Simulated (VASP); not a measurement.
Rh, 4 atoms in the cell. Symmetry: P6_3/mmc, No. 194, hexagonal system. The conventional cell has a = 2.729 Å, b = 2.729 Å, c = 9.426 Å, α = 90.00°, β = 90.00°, γ = 120.00°. Within 3.6 Å of Rh (site symmetry -3m) lie 12 Rh at 2.73 to 2.83 Å. Rh (site symmetry -6m2) has 12 Rh at 2.73 to 2.83 Å within 3.6 Å. This isn't the form of Rh at room conditions, which is fcc.

| Quantity | Value |
| --- | --- |
| Program | VASP 6.6.1 |
| Task | single point |
| Functional | PBEsol |
| Potentials or basis | VASP PAW PBE potentials, release 64 (Rh_pv) |
| Cutoff | 520 eV |
| k mesh | 18 × 18 × 6 |
| Occupations | gaussian, width 0.15 eV |
| Spin | no spin polarisation |
| Dipole correction | no |
| Further INCAR settings | ALGO = Fast; EDIFF = 1e-06; NBANDS = 38 |

Potentials or basis: VASP PAW PBE potentials, release 64 (Rh_pv).

Run with:

```sh
$ cat potpaw_PBE.64/Rh_pv/POTCAR > POTCAR
$ mpirun -np 1 vasp_std > vasp.out
```

Hardware: 1 thread of Intel(R) Xeon(R) 6975P-C (Granite Rapids), with other jobs on the host.

**Question.** How long does it take, and how much memory?

**Answer.** It took 120 s on 1 thread of Intel(R) Xeon(R) 6975P-C (Granite Rapids), with other jobs on the host, peak memory 0.34 GiB. Counts: scf iterations 14, k points 148.
